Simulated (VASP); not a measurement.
Set up this calculation in VASP 6.6.1, as the native input.

- Task: relaxation of cell and atoms
- Functional: r2SCAN
- Potentials or basis: VASP PAW PBE potentials, release 64 (Al, P)
- Cutoff: 550 eV
- k mesh: 8 × 8 × 8
- Occupations: gaussian, width 0.01 eV
- Spin: no spin polarisation
- Target pressure: 4 GPa
- Dipole correction: no
- Further INCAR settings: ALGO = Normal; EDIFF = 1e-07; IBRION = 2; EDIFFG = -0.002; NSW = 100; ISIF = 3

AlP:

```
CELL_PARAMETERS angstrom
2.73922 2.73922 0.00000
-2.73922 2.73922 0.00000
0.00000 2.73922 2.73922
ATOMIC_POSITIONS crystal
Al 0.00000 0.00000 0.00000
P 0.75000 0.25000 0.50000
```

These files were run (other wordings do the same):

POSCAR

```
AlP
1.0
    2.7392243740      2.7392243740      0.0000000000
   -2.7392243740      2.7392243740      0.0000000000
    0.0000000000      2.7392243740      2.7392243740
Al P
1 1
Direct
    0.0000000000      0.0000000000      0.0000000000
    0.7500000000      0.2500000000      0.5000000000
```

INCAR.step1

```
PREC = Accurate
ENCUT = 550
ISMEAR = 0
SIGMA = 0.01
LREAL = F
LASPH = T
NELM = 120
GGA = PE
ALGO = Normal
EDIFF = 1E-5
LWAVE = T
LCHARG = F
GGA_COMPAT = F
IBRION = 2
ISIF = 3
EDIFFG = -0.005
NELMIN = 4
NSW = 100
```

INCAR.step2

```
PREC = Accurate
ENCUT = 550
EDIFF = 1E-7
ISMEAR = 0
SIGMA = 0.01
LREAL = F
LASPH = T
NELM = 120
ALGO = Normal
ISIF = 3
LWAVE = F
LCHARG = F
METAGGA = R2SCAN
LMIXTAU = T
IBRION = 2
NSW = 100
EDIFFG = -0.002
PSTRESS = 40.0
ISTART = 1
GGA_COMPAT = F
NELMIN = 4
```

KPOINTS

```
Automatic mesh
0
Gamma
  8 8 8
```

Potentials or basis: VASP PAW PBE potentials, release 64 (Al, P).

Run with:

```console
$ cat potpaw_PBE.64/Al/POTCAR potpaw_PBE.64/P/POTCAR > POTCAR
$ cp INCAR.step1 INCAR
$ mpirun -np 1 vasp_std > vasp.out
$ cp INCAR.step2 INCAR
$ mpirun -np 1 vasp_std > vasp.out
```

Results of the run:

| Quantity | Value |
| --- | --- |
| Relaxed volume | 19.67 Å³/atom |
| Relaxed cell | a = 3.818 Å, b = 3.818 Å, c = 3.818 Å, α = 60.00°, β = 60.00°, γ = 90.00° |
| Space group after relaxing (to 0.1 Å) | F-43m (No. 216) |
| Energy change on relaxing (the run minimises the enthalpy) | +9.6 meV/atom |
| Ionic steps | 3 |
| Pressure after relaxing | 4.0 GPa |
| Band gap on the k mesh | 1.85 eV (least direct gap 4.10 eV) |

Caveat: the cell is relaxed towards a set pressure, so the run minimises the enthalpy, not the energy; the PAW data sets were made with another functional, which shifts forces and pressure a little.

It took 2.7 min on 1 thread of Intel(R) Xeon(R) 6975P-C (Granite Rapids) (shared host), peak memory 0.17 GiB.
